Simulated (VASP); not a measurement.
**GaN: single point with r2SCAN+rVV10**

The system is GaN.

```
Ga N
1.0
     0.00000    2.25350    2.25350
     2.25350    0.00000    2.25350
     2.25350    2.25350    0.00000
Ga N
1 1
Direct
  0.00000 0.00000 0.00000
  0.25000 0.25000 0.25000
```

```
Program             : VASP 6.6.1
Task                : single point
Functional          : r2SCAN
Dispersion          : rVV10
Potentials or basis : VASP PAW PBE potentials, release 64 (Ga_d, N_h)
Cutoff              : 1460 eV
k mesh              : 10 × 10 × 10
Occupations         : fermi-dirac, width 0.05 eV
Spin                : no spin polarisation
```

```
Pressure               : -1.5 GPa
Band gap on the k mesh : 2.08 eV
```

Levels at points of the mesh, in eV from the valence-band top:
```
           k point  band 6  band 7  band 8  band 9  band 10  band 11  band 12  band 13
(0.00, 0.00, 0.00)  -13.46    0.00    0.00    0.00     2.08    10.99    10.99    10.99
(0.50, 0.00, 0.00)  -12.34   -7.17   -1.00   -1.00     5.13     9.40    10.97    10.97
(0.50, 0.50, 0.00)  -11.96   -6.22   -2.79   -2.79     3.72     7.22    12.53    14.92
```

Wall time 7.6 min on 1 thread of Intel(R) Xeon(R) Platinum 8375C CPU @ 2.90GHz (Ice Lake), with other jobs on the host, peak memory 0.53 GiB.

Caveat: the PAW data sets were made with another functional, which shifts forces and pressure a little.
